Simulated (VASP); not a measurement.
# YbH3 (Fm-3m) in VASP: settings compared

YbH3 is run at these levels: PBEsol, revPBE+D3(BJ); tasks: single point.

Everything below comes from runs of VASP 6.6.1. Logs are shortened: lines on timing, memory, paths and dates and some standing lists are left out, and cuts for length are marked.

### 1 The cell of the first run

It takes space group Fm-3m (No. 225, cubic). The conventional cell has a = 4.981 Å, b = 4.981 Å, c = 4.981 Å, α = 90.00°, β = 90.00°, γ = 90.00°. Yb (site symmetry m-3m) has 14 H at 2.16 to 2.49 Å within 2.9 Å. H (site symmetry -43m) has 4 Yb at 2.16 Å and 10 H at 2.16 to 2.49 Å within 2.9 Å. H (site symmetry m-3m) has 8 H at 2.16 Å and 6 Yb at 2.49 Å within 2.9 Å.

### 2 Single point, PBEsol

INCAR

```
PREC = Accurate
ENCUT = 600
EDIFF = 1E-6
ISMEAR = 1
SIGMA = 0.15
LREAL = False
LASPH = True
NELM = 200
ALGO = Normal
ISIF = 2
LWAVE = False
LCHARG = False
GGA = PS
NBANDS = 22
GGA_COMPAT = False
LMAXMIX = 6
```

KPOINTS

```
Automatic mesh
0
Gamma
  8 8 8
```

POSCAR

```
YbH3
1.0
    0.0000000000      2.4902887830      2.4902887830
    2.4902887830      0.0000000000      2.4902887830
    2.4902887830      2.4902887830      0.0000000000
Yb H
1 3
Direct
    0.0000000000      0.0000000000      0.0000000000
    0.7500000000      0.7500000000      0.7500000000
    0.2500000000      0.2500000000      0.2500000000
    0.5000000000      0.5000000000      0.5000000000
```

Potentials or basis: VASP PAW PBE potentials, release 64 (Yb, H).

Launch:

```console
$ cat potpaw_PBE.64/Yb/POTCAR potpaw_PBE.64/H/POTCAR > POTCAR
$ mpirun -np 1 vasp_std > vasp.out
```

OUTCAR:

```text
PREC = Accurate
   ENCUT = 600
   EDIFF = 1E-6
   ISMEAR = 1
   LREAL = False
   LASPH = True
   NELM = 200
   ISIF = 2
   GGA = PS

 ion  position               nearest neighbor table
   1  0.000  0.000  0.000-   2 2.16   2 2.16   2 2.16   3 2.16   3 2.16   3 2.16   3 2.16   2 2.16

   2  0.750  0.750  0.750-   1 2.16   1 2.16   1 2.16   1 2.16
   3  0.250  0.250  0.250-   1 2.16   1 2.16   1 2.16   1 2.16
   4  0.500  0.500  0.500-

  LATTYP: Found a face centered cubic cell.
 ALAT       =     4.9805775660

  Lattice vectors:

 A1 = (   0.0000000000,   2.4902887830,   2.4902887830)
 A2 = (   2.4902887830,   0.0000000000,   2.4902887830)
 A3 = (   2.4902887830,   2.4902887830,   0.0000000000)

Analysis of symmetry for initial positions (statically):
=====================================================================
 Subroutine PRICEL returns:
 Original cell was already a primitive cell.

 Routine SETGRP: Setting up the symmetry group for a
 face centered cubic supercell.

 Subroutine GETGRP returns: Found 48 space group operations
 (whereof 48 operations were pure point group operations)
 out of a pool of 48 trial point group operations.

The static configuration has the point symmetry O_h .

Analysis of symmetry for dynamics (positions and initial velocities):
=====================================================================
 Subroutine PRICEL returns:
 Original cell was already a primitive cell.

 Routine SETGRP: Setting up the symmetry group for a
 face centered cubic supercell.

 Subroutine GETGRP returns: Found 48 space group operations
 (whereof 48 operations were pure point group operations)
 out of a pool of 48 trial point group operations.

The dynamic configuration has the point symmetry O_h .

 Subroutine INISYM returns: Found 48 space group operations
 (whereof 48 operations are pure point group operations),
 and found     1 'primitive' translations

----------------------------------------------------------------------------------------

                                     Primitive cell

  volume of cell :      30.8872

  direct lattice vectors                    reciprocal lattice vectors
     0.000000000  2.490288783  2.490288783    -0.200779927  0.200779927  0.200779927
     2.490288783  0.000000000  2.490288783     0.200779927 -0.200779927  0.200779927
     2.490288783  2.490288783  0.000000000     0.200779927  0.200779927 -0.200779927

  length of vectors
     3.521800171  3.521800171  3.521800171     0.347761035  0.347761035  0.347761035

  position of ions in fractional coordinates (direct lattice)
     0.000000000  0.000000000  0.000000000
     0.750000000  0.750000000  0.750000000
     0.250000000  0.250000000  0.250000000
     0.500000000  0.500000000  0.500000000

  ion indices of the primitive-cell ions
   primitive index   ion index
                 1           1
                 2           2
                 3           3
                 4           4

----------------------------------------------------------------------------------------

 KPOINTS: Automatic mesh

Automatic generation of k-mesh.
 Grid dimensions read from file:
 generate k-points for:    8    8    8

 Generating k-lattice:

  Cartesian coordinates                     Fractional coordinates (reciprocal lattice)
    -0.025097491  0.025097491  0.025097491     0.125000000  0.000000000  0.000000000
     0.025097491 -0.025097491  0.025097491     0.000000000  0.125000000  0.000000000
     0.025097491  0.025097491 -0.025097491     0.000000000  0.000000000  0.125000000

  Length of vectors
     0.043470129  0.043470129  0.043470129

  Shift w.r.t. Gamma in fractional coordinates (k-lattice)
     0.000000000  0.000000000  0.000000000

 Subroutine IBZKPT returns following result:
 ===========================================

 Found     29 irreducible k-points:

 Following reciprocal coordinates:
            Coordinates               Weight
  0.000000  0.000000  0.000000      1.000000
  0.125000  0.000000  0.000000      8.000000
  0.250000  0.000000  0.000000      8.000000
  0.375000  0.000000  0.000000      8.000000
  0.500000  0.000000  0.000000      4.000000
  0.125000  0.125000  0.000000      6.000000
[... 16 lines left out ...]
  0.500000  0.250000  0.125000     48.000000
 -0.375000  0.250000  0.125000     24.000000
 [... further k-points ...]
   k-points           NKPTS =     29   k-points in BZ     NKDIM =     29   number of bands    NBANDS=     22
   number of dos      NEDOS =    301   number of ions     NIONS =      4
   total plane-waves  NPLWV =  21952
   dimension x,y,z NGX =    28 NGY =   28 NGZ =   28
   dimension x,y,z NGXF=    56 NGYF=   56 NGZF=   56
   ions per type =               1   3
   NGX,Y,Z   is equivalent  to a cutoff of  13.22, 13.22, 13.22 a.u.
   NGXF,Y,Z  is equivalent  to a cutoff of  26.43, 26.43, 26.43 a.u.
 SYSTEM =  unknown system
   PREC   = accura    normal or accurate (medium, high low for compatibility)
   ISTART =      0    job   : 0-new  1-cont  2-samecut
   ICHARG =      2    charge: 1-file 2-atom 10-const
   ISPIN  =      1    spin polarized calculation?
   LNONCOLLINEAR =      F non collinear calculations
   LSORBIT =      F    spin-orbit coupling
   LASPH  =      T    aspherical Exc in radial PAW
   ENCUT  =  600.0 eV  44.10 Ry    6.64 a.u.   7.03  7.03  7.03*2*pi/ulx,y,z
   NELM   =    200;   NELMIN=  2; NELMDL= -5     # of ELM steps
   EDIFF  = 0.1E-05   stopping-criterion for ELM
   LREAL  =      F    real-space projection
   EDIFFG = 0.1E-04   stopping-criterion for IOM
   NSW    =      0    number of steps for IOM
   IBRION =     -1    ionic relax: 0-MD 1-quasi-New 2-CG
   NFREE  =      0    steps in history (QN), initial steepest desc. (CG)
   ISIF   =      2    stress and relaxation
   ISYM   =      2    0-nonsym 1-usesym 2-fastsym
   POTIM  = 0.5000    time-step for ionic-motion
   TEBEG  =    0.0;   TEEND  =   0.0 temperature during run
   PSTRESS=    0.0 pullay stress
   NELECT =      27.0000    total number of electrons
   NUPDOWN=      -1.0000    fix difference up-down
   EMIN   =  10.00;   EMAX   =-10.00  energy-range for DOS
   EFERMI =   0.00;   METHOD = LEGACY
   ISMEAR =     1;   SIGMA  =   0.15  broadening in eV -4-tet -1-fermi 0-gaus
   EFERMI_NEDOS =   21; number of points for ismear=-14 and -15
   IALGO  =     38    algorithm
   IMIX   =      4    mixing-type and parameters
     AMIX     =   0.40;   BMIX     =  1.00
     AMIX_MAG =   1.60;   BMIX_MAG =  1.00
  volume/ion in A,a.u.               =       7.72        52.11
  Fermi-wavevector in a.u.,A,eV,Ry     =   1.565320  2.958025 33.337344  2.450226
  Thomas-Fermi vector in A             =   2.667813
   LORBIT       =      0    0 simple, 1 ext, 2 COOP (PROOUT), +10 PAW based schemes
   GGA     = PS    functional components
   LHFCALC =     F    Hartree Fock is set to
   AEXX    =    0.0000 exact exchange contribution
   IVDW    =     0    specifies the selected vdW correction
   LEPSILON=     F    determine dielectric tensor
   LRPA    =     F    only Hartree local field effects (RPA)
 non-spin polarized calculation
 Methfessel and Paxton  Order N= 1 SIGMA  =   0.15
  energy-cutoff  :      600.00
  volume of cell :       30.89
 maximum number of plane-waves:      1056
   NGX = 13   NGY = 13   NGZ = 13

 number of electron      27.0000010 magnetization

 Free energy of the ion-electron system (eV)
  ---------------------------------------------------
  ext. energy  EPLUGINS =         0.00000000
  ---------------------------------------------------
  free energy    TOTEN  =       -15.76841758 eV

  energy without entropy =      -15.78375985  energy(sigma->0) =      -15.77353167

 E-fermi :   1.9855     XC(G=0): -11.7381

 val. band max:        1.9757788456   @ k =   0.2500   0.1250   0.0000
 cond. band min:       2.0139918731   @ k =   0.3750   0.2500   0.0000
 fundamental gap:      0.0382130275
 Fermi energy:         1.9855159203

 k-point     1 :       0.0000    0.0000    0.0000
  band No.  band energies     occupation
      1     -48.9532      2.00000
      2     -20.9149      2.00000
      3     -20.9149      2.00000
      4     -20.9149      2.00000
      5      -7.2981      2.00000
      6       0.4137      2.00000
[... 14 lines left out ...]
     21      14.1075      0.00000
     22      14.1075      0.00000

 k-point     2 :       0.1250    0.0000    0.0000
  band No.  band energies     occupation
      1     -48.9478      2.00000
      2     -21.0250      2.00000
      3     -20.9267      2.00000
      4     -20.9267      2.00000
      5      -6.8928      2.00000
      6       0.1087      2.00000
[... 14 lines left out ...]
     21      15.1548      0.00000
     22      15.1548      0.00000

 k-point     3 :       0.2500    0.0000    0.0000
  band No.  band energies     occupation
      1     -48.9346      2.00000
      2     -21.2780      2.00000
      3     -20.9548      2.00000
      4     -20.9548      2.00000
      5      -5.8212      2.00000
      6      -0.7122      2.00000
[... 14 lines left out ...]
     21      17.5054      0.00000
     22      17.5054      0.00000

 k-point     4 :       0.3750    0.0000    0.0000
  band No.  band energies     occupation
      1     -48.9214      2.00000
      2     -21.5152      2.00000
      3     -20.9827      2.00000
      4     -20.9827      2.00000
      5      -4.4688      2.00000
      6      -1.6986      2.00000
[... 14 lines left out ...]
     21      16.2896      0.00000
     22      16.2896      0.00000

 k-point     5 :       0.5000    0.0000    0.0000
  band No.  band energies     occupation
      1     -48.9159      2.00000
      2     -21.6094      2.00000
      3     -20.9942      2.00000
      4     -20.9942      2.00000
      5      -3.5708      2.00000
      6      -2.4074      2.00000
[... 417 lines left out ...]
 k-point    22 :       0.3750    0.2500    0.1250
  band No.  band energies     occupation
      1     -48.9248      2.00000
      2     -21.3393      2.00000
      3     -21.0748      2.00000
      4     -20.9933      2.00000
      5      -4.9617      2.00000
      6      -1.1179      2.00000
[... 14 lines left out ...]
     21      14.9467      0.00000
     22      18.1104      0.00000

 k-point    23 :       0.5000    0.2500    0.1250
  band No.  band energies     occupation
      1     -48.9142      2.00000
      2     -21.4588      2.00000
      3     -21.1526      2.00000
      4     -21.0281      2.00000
      5      -3.7189      2.00000
      6      -1.6443      2.00000
[... 14 lines left out ...]
     21      14.2140      0.00000
     22      17.2556      0.00000

 k-point    24 :      -0.3750    0.2500    0.1250
  band No.  band energies     occupation
      1     -48.9098      2.00000
      2     -21.5079      2.00000
      3     -21.1795      2.00000
      4     -21.0466      2.00000
      5      -2.6854      2.00000
      6      -2.3957      2.00000
[... 14 lines left out ...]
     21      15.0379      0.00000
     22      16.8599      0.00000

 [... further k-points ...]

------------------------ aborting loop because EDIFF is reached ----------------------------------------

  FORCE on cell =-STRESS in cart. coord.  units (eV):
  Direction    XX          YY          ZZ          XY          YZ          ZX
  --------------------------------------------------------------------------------------
  -------------------------------------------------------------------------------------
  Total        0.2450265      0.2450265      0.2450265     -0.0000000      0.0000000      0.0000000
  in kB       12.7099673     12.7099673     12.7099673     -0.0000000      0.0000000      0.0000000
  external PRESSURE =      12.7099673 kB  Pullay stress =       0.0000000 kB

 VOLUME and BASIS-vectors are now :
 -----------------------------------------------------------------------------
  energy-cutoff  :      600.00
  volume of cell :       30.89
      direct lattice vectors                 reciprocal lattice vectors
     0.000000000  2.490288783  2.490288783    -0.200779927  0.200779927  0.200779927
     2.490288783  0.000000000  2.490288783     0.200779927 -0.200779927  0.200779927
     2.490288783  2.490288783  0.000000000     0.200779927  0.200779927 -0.200779927

 POSITION                                       TOTAL-FORCE (eV/Angst)
 -----------------------------------------------------------------------------------
      0.00000      0.00000      0.00000         0.000000     -0.000000     -0.000000
      3.73543      3.73543      3.73543        -0.000000     -0.000000     -0.000000
      1.24514      1.24514      1.24514         0.000000      0.000000      0.000000
      2.49029      2.49029      2.49029         0.000000     -0.000000     -0.000000
 -----------------------------------------------------------------------------------
    total drift:                               -0.000000     -0.000000      0.000000

  FREE ENERGIE OF THE ION-ELECTRON SYSTEM (eV)
  ---------------------------------------------------
  free  energy   TOTEN  =       -15.7684175753 eV

  energy  without entropy=      -15.7837598500  energy(sigma->0) =      -15.77353167
```

Run time: 32 s. Hardware: 1 thread of AMD EPYC 9R45 (Zen 5), shared host; peak memory 0.15 GiB.

Results:

```yaml
Free_energy: -15.7684 eV
Pressure: 1.3 GPa
Band_gap_on_the_k_mesh: zero (an odd number of electrons rules out a gap without spin polarisation)
```

Caveat: the PAW data sets were made with another functional, which shifts forces and pressure a little; spin-orbit coupling is left out, which moves the levels of the heavy elements; an odd number of electrons without spin polarisation forces a metal; a magnetic or distorted state may lie lower. Spin polarisation is off, so any magnetic state and its effect on volume and gap are missing.

### 3 Single point, revPBE+D3(BJ)

This run uses another cell than the first one, of 7.64 Å³/atom.

INCAR

```
ALGO = Normal
EDIFF = 1E-6
ENCUT = 600
GGA = RE
GGA_COMPAT = F
ISIF = 2
ISMEAR = 1
IVDW = 12
LASPH = T
LCHARG = T
LELF = T
LMAXMIX = 6
LREAL = F
LVHAR = T
LWAVE = F
NBANDS = 22
NELM = 200
PREC = Accurate
SIGMA = 0.15
```

KPOINTS

```
k-points
0
Gamma
  8 8 8
```

POSCAR

```
YbH3
1.0
    0.0000000000      2.4811386933      2.4811386933
    2.4811386933      0.0000000000      2.4811386933
    2.4811386933      2.4811386933      0.0000000000
Yb H
1 3
Direct
    0.0000000000      0.0000000000      0.0000000000
    0.7500000000      0.7500000000      0.7500000000
    0.2500000000      0.2500000000      0.2500000000
    0.5000000000      0.5000000000      0.5000000000
```

Potentials or basis: VASP PAW PBE potentials, release 64 (Yb, H).

Launch:

```console
$ cat potpaw_PBE.64/Yb/POTCAR potpaw_PBE.64/H/POTCAR > POTCAR
$ mpirun -np 1 vasp_std > vasp.out
```

It took 37 s on 1 thread of AMD EPYC 9R45 (Zen 5), shared host; peak memory 0.16 GiB.

It converged, with:

| Quantity | Value |
| --- | --- |
| Free energy | -16.2962 eV |
| Pressure | 1.0 GPa |
| Band gap on the k mesh | zero (an odd number of electrons rules out a gap without spin polarisation) |
| Dispersion energy per atom | -0.369 eV |

Levels at points of the mesh, in eV from the Fermi level:
```csv
k point,band 11,band 12,band 13,band 14,band 15,band 16
"(0.00, 0.00, 0.00)",-0.30,-0.30,1.54,2.96,3.17,3.17
"(0.50, 0.00, 0.00)",-0.33,-0.31,-0.30,1.50,2.88,2.88
"(0.50, 0.50, 0.00)",-0.35,-0.35,-0.34,-0.19,7.74,7.74
```

Caveat: the PAW data sets were made with another functional, which shifts forces and pressure a little; spin-orbit coupling is left out, which moves the levels of the heavy elements; an odd number of electrons without spin polarisation forces a metal; a magnetic or distorted state may lie lower.

The gap in the log of VASP goes by the Fermi energy; the results here count the filled bands.